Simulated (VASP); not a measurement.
# LiGa (Fd-3m) in VASP: further runs

LiGa is run at these levels: LDA; tasks: single point, relaxation of cell and atoms.

Everything below comes from runs of VASP 6.6.1. Logs are shortened: lines on timing, memory, paths and dates and some standing lists are left out, and cuts for length are marked.

**1. The cell of the first run**

The structure is cubic, space group Fd-3m (No. 227). Conventional cell: a = 6.055 Å, b = 6.055 Å, c = 6.055 Å, α = 90.00°, β = 90.00°, γ = 90.00°. Li (site symmetry -43m) has 4 Li at 2.62 Å and 10 Ga at 2.62 to 3.03 Å within 3.5 Å. Within 3.5 Å of Ga (site symmetry -43m) lie 10 Li at 2.62 to 3.03 Å and 4 Ga at 2.62 Å.

**2. Single point, LDA**

Contents of INCAR:

```
PREC = Accurate ; ENCUT = 520
EDIFF = 1E-6 ; ISMEAR = -1
SIGMA = 0.15 ; LREAL = False
LASPH = True ; NELM = 80
ALGO = Fast ; ISIF = 2
LWAVE = False ; LCHARG = False
GGA = CA ; NBANDS = 24
```

Contents of KPOINTS:

```
Automatic mesh
0
Gamma
  12 12 12
```

Contents of POSCAR:

```
LiGa
1.0
    0.0000000000      3.0275137251      3.0275137251
    3.0275137251      0.0000000000      3.0275137251
    3.0275137251      3.0275137251      0.0000000000
Li Ga
2 2
Direct
    0.0000000000      0.0000000000      0.0000000000
    0.2500000000      0.2500000000      0.2500000000
    0.5000000000      0.5000000000      0.5000000000
    0.7500000000      0.7500000000      0.7500000000
```

Potentials or basis: VASP PAW LDA potentials, release 64 (Li_sv, Ga_d).

On the command line:

```sh
$ cat potpaw_LDA.64/Li_sv/POTCAR potpaw_LDA.64/Ga_d/POTCAR > POTCAR
$ mpirun -np 1 vasp_std > vasp.out
```

OUTCAR:

```text
PREC = Accurate
   ENCUT = 520
   EDIFF = 1E-6
   ISMEAR = -1
   LREAL = False
   LASPH = True
   NELM = 80
   ISIF = 2
   GGA = CA

 ion  position               nearest neighbor table
   1  0.000  0.000  0.000-   4 2.62   4 2.62   4 2.62   4 2.62
   2  0.250  0.250  0.250-   3 2.62   3 2.62   3 2.62   3 2.62
   3  0.500  0.500  0.500-   2 2.62   2 2.62   2 2.62   2 2.62   4 2.62   4 2.62   4 2.62   4 2.62

   4  0.750  0.750  0.750-   3 2.62   3 2.62   3 2.62   1 2.62   3 2.62   1 2.62   1 2.62   1 2.62

  LATTYP: Found a face centered cubic cell.
 ALAT       =     6.0550274502

  Lattice vectors:

 A1 = (   0.0000000000,   3.0275137251,   3.0275137251)
 A2 = (   3.0275137251,   0.0000000000,   3.0275137251)
 A3 = (   3.0275137251,   3.0275137251,   0.0000000000)

Analysis of symmetry for initial positions (statically):
=====================================================================
 Subroutine PRICEL returns:
 Original cell was already a primitive cell.

 Routine SETGRP: Setting up the symmetry group for a
 face centered cubic supercell.

 Subroutine GETGRP returns: Found 48 space group operations
 (whereof 24 operations were pure point group operations)
 out of a pool of 48 trial point group operations.

The static configuration has the point symmetry T_d .
 The point group associated with its full space group is O_h .

Analysis of symmetry for dynamics (positions and initial velocities):
=====================================================================
 Subroutine PRICEL returns:
 Original cell was already a primitive cell.

 Routine SETGRP: Setting up the symmetry group for a
 face centered cubic supercell.

 Subroutine GETGRP returns: Found 48 space group operations
 (whereof 24 operations were pure point group operations)
 out of a pool of 48 trial point group operations.

The dynamic configuration has the point symmetry T_d .
 The point group associated with its full space group is O_h .

 Subroutine INISYM returns: Found 48 space group operations
 (whereof 24 operations are pure point group operations),
 and found     1 'primitive' translations

----------------------------------------------------------------------------------------

                                     Primitive cell

  volume of cell :      55.4994

[... 90 lines left out ...]
   ENCUT  =  520.0 eV  38.22 Ry    6.18 a.u.   7.96  7.96  7.96*2*pi/ulx,y,z
   NELM   =     80;   NELMIN=  2; NELMDL= -5     # of ELM steps
   EDIFF  = 0.1E-05   stopping-criterion for ELM
   LREAL  =      F    real-space projection
   EDIFFG = 0.1E-04   stopping-criterion for IOM
   NSW    =      0    number of steps for IOM
   IBRION =     -1    ionic relax: 0-MD 1-quasi-New 2-CG
   NFREE  =      0    steps in history (QN), initial steepest desc. (CG)
   ISIF   =      2    stress and relaxation
   ISYM   =      2    0-nonsym 1-usesym 2-fastsym
   POTIM  = 0.5000    time-step for ionic-motion
   TEBEG  =    0.0;   TEEND  =   0.0 temperature during run
   PSTRESS=    0.0 pullay stress
   NELECT =      32.0000    total number of electrons
   NUPDOWN=      -1.0000    fix difference up-down
   EMIN   =  10.00;   EMAX   =-10.00  energy-range for DOS
   EFERMI =   0.00;   METHOD = LEGACY
   ISMEAR =    -1;   SIGMA  =   0.15  broadening in eV -4-tet -1-fermi 0-gaus
   EFERMI_NEDOS =   21; number of points for ismear=-14 and -15
   IALGO  =     68    algorithm
   IMIX   =      4    mixing-type and parameters
     AMIX     =   0.40;   BMIX     =  1.00
     AMIX_MAG =   1.60;   BMIX_MAG =  1.00
  volume/ion in A,a.u.               =      13.87        93.63
  Fermi-wavevector in a.u.,A,eV,Ry     =   1.362580  2.574903 25.260910  1.856624
  Thomas-Fermi vector in A             =   2.489057
   LORBIT       =      0    0 simple, 1 ext, 2 COOP (PROOUT), +10 PAW based schemes
   GGA     = CA    functional components
   LHFCALC =     F    Hartree Fock is set to
   AEXX    =    0.0000 exact exchange contribution
   IVDW    =     0    specifies the selected vdW correction
   LEPSILON=     F    determine dielectric tensor
   LRPA    =     F    only Hartree local field effects (RPA)
 non-spin polarized calculation
 RMM-DIIS sequential band-by-band and
  energy-cutoff  :      520.00
  volume of cell :       55.50
 maximum number of plane-waves:      1524
   NGX = 15   NGY = 15   NGZ = 15

 number of electron      31.9999970 magnetization

 Free energy of the ion-electron system (eV)
  ---------------------------------------------------
  ext. energy  EPLUGINS =         0.00000000
  ---------------------------------------------------
  free energy    TOTEN  =       -12.84898537 eV

  energy without entropy =      -12.81010611  energy(sigma->0) =      -12.82954574

 E-fermi :   5.8100     XC(G=0): -10.6782

 val. band max:        5.5867799748   @ k =  -0.1667   0.1667   0.0000
 cond. band min:       5.9087178284   @ k =  -0.1667   0.0833   0.0000
 fundamental gap:      0.3219378536
 Fermi energy:         5.8099973114

 k-point     1 :       0.0000    0.0000    0.0000
  band No.  band energies     occupation
      1     -40.5451      2.00000
      2     -40.4735      2.00000
      3      -9.9512      2.00000
      4      -9.9512      2.00000
      5      -9.9512      2.00000
      6      -9.9251      2.00000
[... 637 lines left out ...]
     23      13.6020      0.00000
     24      16.6740      0.00000

 [... further k-points ...]

------------------------ aborting loop because EDIFF is reached ----------------------------------------

  FORCE on cell =-STRESS in cart. coord.  units (eV):
  Direction    XX          YY          ZZ          XY          YZ          ZX
  --------------------------------------------------------------------------------------
  -------------------------------------------------------------------------------------
  Total        0.0128049      0.0128049      0.0128049     -0.0000000     -0.0000000     -0.0000000
  in kB        0.3696559      0.3696559      0.3696559     -0.0000000     -0.0000000     -0.0000000
  external PRESSURE =       0.3696559 kB  Pullay stress =       0.0000000 kB

 VOLUME and BASIS-vectors are now :
 -----------------------------------------------------------------------------
  energy-cutoff  :      520.00
  volume of cell :       55.50
      direct lattice vectors                 reciprocal lattice vectors
     0.000000000  3.027513725  3.027513725    -0.165152018  0.165152018  0.165152018
     3.027513725  0.000000000  3.027513725     0.165152018 -0.165152018  0.165152018
     3.027513725  3.027513725  0.000000000     0.165152018  0.165152018 -0.165152018

 POSITION                                       TOTAL-FORCE (eV/Angst)
 -----------------------------------------------------------------------------------
      0.00000      0.00000      0.00000        -0.000000      0.000000     -0.000000
      1.51376      1.51376      1.51376         0.000000      0.000000      0.000000
      3.02751      3.02751      3.02751        -0.000000      0.000000      0.000000
      4.54127      4.54127      4.54127         0.000000     -0.000000     -0.000000
 -----------------------------------------------------------------------------------
    total drift:                               -0.000000     -0.000000      0.000000

  FREE ENERGIE OF THE ION-ELECTRON SYSTEM (eV)
  ---------------------------------------------------
  free  energy   TOTEN  =       -12.8489853662 eV

  energy  without entropy=      -12.8101061057  energy(sigma->0) =      -12.82954574
```

Wall time 92 s (1 thread of Intel Xeon Platinum 8259CL at 2.50GHz (Skylake/Cascade Lake), shared host); peak memory 0.21 GiB.

Results:

| Property | Result |
| --- | --- |
| Free energy | -12.8490 eV |
| Band gap on the k mesh | zero (bands 16 and 17 overlap by 0.39 eV) |

Caveat: the cutoff is under 1.25 times the usual one of these potentials, so pressure, stress and relaxed cells hold a basis-set (Pulay) error.

**3. Relaxation of cell and atoms, LDA**

This run uses another cell than the first one, of 13.84 Å³/atom.

Contents of INCAR:

```
PREC     = Accurate       # precision mode
ENCUT    = 600            # plane-wave cutoff, eV
EDIFF    = 1E-6           # SCF threshold, eV
ISMEAR   = -1             # smearing method
SIGMA    = 0.15           # smearing width, eV
LREAL    = False          # projectors in reciprocal space
LASPH    = True           # aspherical terms in the spheres
NELM     = 100            # most SCF steps
ALGO     = Normal         # electronic algorithm
ISIF     = 3              # what is computed and relaxed
LWAVE    = False          # write WAVECAR
LCHARG   = False          # write CHGCAR
IBRION   = 2              # ionic algorithm
NSW      = 80             # ionic steps
EDIFFG   = -0.001         # ionic threshold
```

KPOINTS is that of step 2.

Contents of POSCAR:

```
LiGa
1.0
    0.0000000000      3.0251411808      3.0251411808
    3.0251411808      0.0000000000      3.0251411808
    3.0251411808      3.0251411808      0.0000000000
Li Ga
2 2
Direct
    0.0000000000      0.0000000000      0.0000000000
    0.2500000000      0.2500000000      0.2500000000
    0.5000000000      0.5000000000      0.5000000000
    0.7500000000      0.7500000000      0.7500000000
```

Potentials or basis: VASP PAW LDA potentials, release 64 (Li_sv, Ga_d).

On the command line:

```sh
$ cat potpaw_LDA.64/Li_sv/POTCAR potpaw_LDA.64/Ga_d/POTCAR > POTCAR
$ mpirun -np 1 vasp_std > vasp.out
```

Wall time 2.1 min (1 thread of Intel Xeon Platinum 8259CL at 2.50GHz (Skylake/Cascade Lake), shared host); peak memory 0.24 GiB.

Results (log left out):

| Quantity | Value |
| --- | --- |
| Free energy | -12.8478 eV |
| Relaxed volume | 13.87 Å³/atom |
| Relaxed cell | a = 4.281 Å, b = 4.281 Å, c = 4.281 Å, α = 60.00°, β = 60.00°, γ = 60.00° |
| Space group after relaxing (to 0.1 Å) | Fd-3m (No. 227) |
| Energy gained by relaxing | 0.0 meV/atom |
| Ionic steps | 3 |
| Pressure after relaxing | 0.0 GPa |
| Band gap on the k mesh | zero (bands 16 and 17 overlap by 0.39 eV) |

Final structure:
```
Li Ga
1.0
     0.00000    3.02743    3.02743
     3.02743    0.00000    3.02743
     3.02743    3.02743    0.00000
Li Ga
2 2
Cartesian
  0.0000 0.0000 0.0000
  1.5137 1.5137 1.5137
  3.0274 3.0274 3.0274
  4.5411 4.5411 4.5411
```

Levels at points of the mesh, in eV from the Fermi level:
```tsv
k point	band 12	band 13	band 14	band 15	band 16	band 17	band 18	band 19	band 20
(0.00, 0.00, 0.00)	-15.43	-10.82	0.54	0.54	0.54	0.96	1.04	1.04	1.04
(0.50, 0.00, 0.00)	-15.42	-9.09	-6.50	-1.06	-1.06	0.15	0.90	0.90	5.29
(0.50, 0.50, 0.00)	-15.40	-7.46	-7.46	-3.46	-3.46	0.15	0.15	7.80	7.80
```

Caveat: the cutoff is under 1.25 times the usual one of these potentials, so pressure, stress and relaxed cells hold a basis-set (Pulay) error.

The gap in the log of VASP goes by the Fermi energy; the results here count the filled bands.